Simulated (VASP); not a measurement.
Wanted: the native input for a VASP 6.6.1 run.

```
Task                   : single point
Functional             : PBE
Potentials or basis    : VASP PAW PBE potentials, release 64 (Au)
Cutoff                 : 500 eV
k mesh                 : 14 × 14 × 14
Occupations            : fermi-dirac, width 0.03 eV
Spin                   : no spin polarisation
Dipole correction      : no
Further INCAR settings : ALGO = Normal; EDIFF = 1e-06; NBANDS = 12
```

The structure of Au lies in POSCAR:

```
Au
1.0
    0.0000000000      2.0782666843      2.0782666843
    2.0782666843      0.0000000000      2.0782666843
    2.0782666843      2.0782666843      0.0000000000
Au
1
Direct
    0.0000000000      0.0000000000      0.0000000000
```

The input as run:

INCAR

```
SYSTEM = Au
PREC     = Accurate       ! precision mode
ENCUT    = 500            ! plane-wave cutoff, eV
EDIFF    = 1E-6           ! SCF threshold, eV
ISMEAR   = -1             ! smearing method
SIGMA    = 0.03           ! smearing width, eV
LREAL    = .False.        ! projectors in reciprocal space
LASPH    = .True.         ! aspherical terms in the spheres
NELM     = 120            ! most SCF steps
ALGO     = Normal         ! electronic algorithm
ISIF     = 2              ! what is computed and relaxed
LWAVE    = .False.        ! write WAVECAR
LCHARG   = .False.        ! write CHGCAR
GGA      = PE             ! functional
NBANDS   = 12             ! bands
GGA_COMPAT= .False.
```

KPOINTS

```
regular mesh
0
Gamma
  14 14 14
  0 0 0
```

Potentials or basis: VASP PAW PBE potentials, release 64 (Au).

Command:

```sh
$ cat potpaw_PBE.64/Au/POTCAR > POTCAR
$ mpirun -np 1 vasp_std > vasp.out
```

Results of the run:

```json
{
  "Pressure": "-0.2 GPa",
  "Band gap on the k mesh": "zero (an odd number of electrons rules out a gap without spin polarisation)"
}
```

Caveat: spin-orbit coupling is left out, which moves the levels of the heavy elements.

Wall time 12 s on 1 thread of Intel Xeon 8481C (shared host), peak memory 0.15 GiB.
